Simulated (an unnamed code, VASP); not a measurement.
**FeAg2TeS4: VASP beside the unnamed code**

```
CELL_PARAMETERS angstrom
0.00000 5.76378 0.00000
5.76378 0.00000 0.00000
2.88189 2.88189 -5.50270
ATOMIC_POSITIONS crystal
Fe 0.00000 0.00000 0.00000
Te 0.50000 0.50000 0.00000
Ag 0.25000 0.75000 0.50000
Ag 0.75000 0.25000 0.50000
S 0.37700 0.37700 0.73600
S 0.62300 0.11300 0.26400
S 0.88700 0.88700 0.73600
S 0.11300 0.62300 0.26400
```

Alike in both runs: task single point; functional PBE; k mesh 4 × 4 × 4; occupations methfessel-paxton of order 1, width 0.01 eV; no spin polarisation.

|  | VASP | unnamed code |
| --- | --- | --- |
| version | VASP 6.6.1 | unnamed code |
| potentials or method | VASP PAW PBE potentials, release 64 (Fe, Te, Ag, S) | PAW plane waves |
| plane-wave cutoff (eV) | 600 | 420 |
| valence electrons in the cell | 60 | 94 |

The unnamed code gave:

```
gap on the k mesh at the Fermi level (eV)                     : none
pressure (GPa)                                                : 1.4
traceless stress, the component that is largest in VASP (GPa) : -1.36
rms of the force components (eV/Å)                            : 1.013
```

Which values does VASP return?

gap on the k mesh at the Fermi level (eV): none; pressure (GPa): 1.3; traceless stress, the component that is largest in VASP (GPa): -1.35; rms of the force components (eV/Å): 1.000.

Atom by atom the forces differ by 0.016 eV/Å (rms over components). A gap of «none» marks a metal or a gap that the smearing closes. VASP's potentials hold 60 valence electrons a cell and the unnamed code's 94, so a difference there can come from the potentials and not from the codes.

Neither program's run includes spin-orbit coupling.

How long it took:

- unnamed code: 16 s of wall time on 1 thread of an Arm Neoverse V1, started by `dft run input.yaml --threads 1 --pin off --max-ram 2560MiB --backend cpu --events-out ev --progress --plain --runs-dir out`.

Each time is that of a single run on a shared host, so it is rough. A run may also have computed things that aren't shown. The unnamed code was a development build. These times show the scale of the cost.
